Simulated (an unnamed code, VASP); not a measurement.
# MnSiO in VASP and in the unnamed code

```xyz
3
Lattice="-1.9378 1.9582 2.6795 1.9378 -1.9582 2.6795 1.9378 1.9582 -2.6795" Properties=species:S:1:pos:R:3 pbc="T T T"
Mn    0.0000    1.9582    0.0000
Si    1.9378    0.0000    0.0000
O     0.0000    0.0000    0.0000
```

Alike in both runs: functional PBE; k mesh 8 × 8 × 8; occupations gaussian, width 0.2 eV; collinear spin.

The unnamed code relaxed the structure, and its values are those at the end. VASP's run is a single point on that final structure, the one shown.

```csv
,VASP,unnamed code
version,VASP 6.6.1,unnamed code
potentials or method,"VASP PAW PBE potentials, release 64 (Mn_pv, Si, O)","scalar-relativistic, plane waves, PAW"
plane-wave cutoff (eV),520,420
valence electrons in the cell,23,25
```

```csv
,VASP,unnamed code,unnamed code less VASP
gap on the k mesh at the Fermi level (eV),none,none,-
pressure (GPa),0.2,-0.1,-0.33
net moment per atom (μB),1.09,1.09,0.000
size of the moment on the site where the two differ most (μB),3.41,2.98,-0.429
```

Site moments also hang on the region over which each program counts them. A gap of «none» marks a metal or a gap that the smearing closes. VASP's potentials hold 23 valence electrons a cell and the unnamed code's 25, so a difference there can come from the potentials and not from the codes.

How long it took:

- unnamed code: 101 s of wall time on 1 thread of an Intel Xeon at 2.7 GHz, started by `dft run input.yaml --threads 1 --pin off --max-ram 2560MiB --backend cpu --events-out ev --progress --plain --runs-dir out`.

Each run was timed once on a host shared with other jobs, which can slow it. The unnamed code's time covers its whole relaxation, of 11 steps. The unnamed code was a development build.
